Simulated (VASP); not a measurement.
Set up this calculation in VASP 6.6.1, as the native input.

```
Task                   : single point
Functional             : PBE
Potentials or basis    : VASP PAW PBE potentials, release 64 (Cr_pv)
Cutoff                 : 400 eV
k mesh                 : 10 × 10 × 1
Occupations            : fermi-dirac, width 0.08 eV
Spin                   : collinear spin, ferromagnetic start
Starting moments       : [2.0, 2.0, 2.0, 2.0] μB
Dipole correction      : yes
Further INCAR settings : ALGO = Normal; EDIFF = 1e-06; NBANDS = 36; NELMDL = -8
```

The structure of Cr lies in POSCAR:

```
Cr
1.0
    4.0283716178      0.0000000000      0.0000000000
   -2.0141858089      3.4886721569      0.0000000000
    0.0000000000      0.0000000000     18.4669000000
Cr
4
Direct
    0.0000000000      0.0000000000      0.4345752434
    0.3333333333      0.6666666667      0.4833414438
    0.6666666667      0.3333333333      0.5166588674
    0.0000000000      0.0000000000      0.5654244452
```

One way to write it, as run:

INCAR

```
SYSTEM = Cr
PREC     = Accurate       ! precision mode
ENCUT    = 400            ! plane-wave cutoff, eV
EDIFF    = 1E-6           ! SCF threshold, eV
ISMEAR   = -1             ! smearing method
SIGMA    = 0.08           ! smearing width, eV
LREAL    = .False.        ! projectors in reciprocal space
LASPH    = .True.         ! aspherical terms in the spheres
NELM     = 200            ! most SCF steps
ALGO     = Normal         ! electronic algorithm
ISIF     = 2              ! what is computed and relaxed
LWAVE    = .False.        ! write WAVECAR
LCHARG   = .True.         ! write CHGCAR
ISPIN    = 2              ! spin polarisation
MAGMOM   = 2 2 2 2        ! initial moments
LORBIT   = 11             ! projections on sites
LMAXMIX  = 4              ! l up to which the mixer works
LDIPOL   = .True.       
IDIPOL   = 3            
DIPOL    = 0.5 0.5 0.500
GGA      = PE             ! functional
LELF     = .True.         ! ELF
LVHAR    = .True.       
LVACPOTAV= .True.       
NBANDS   = 36             ! bands
GGA_COMPAT= .False.      
NELMDL   = -8
```

KPOINTS

```
Automatic mesh
0
Gamma
  10 10 1
  0 0 0
```

Potentials or basis: VASP PAW PBE potentials, release 64 (Cr_pv).

The run is started by

```console
$ cat potpaw_PBE.64/Cr_pv/POTCAR > POTCAR
$ mpirun -np 1 vasp_std > vasp.out
```

Results of the run:

The largest force is 1.137 eV/Å, the net moment is 3.41 μB per cell and the site moments are Cr +2.75, -1.20 (each value once) μB. The valence electrons inside the program's atomic spheres are Cr 10.70, 10.94 (each value once).

Wall time 12 min on 1 thread of Oxide Virtual Turin-like Processor, on a shared host, peak memory 0.39 GiB.
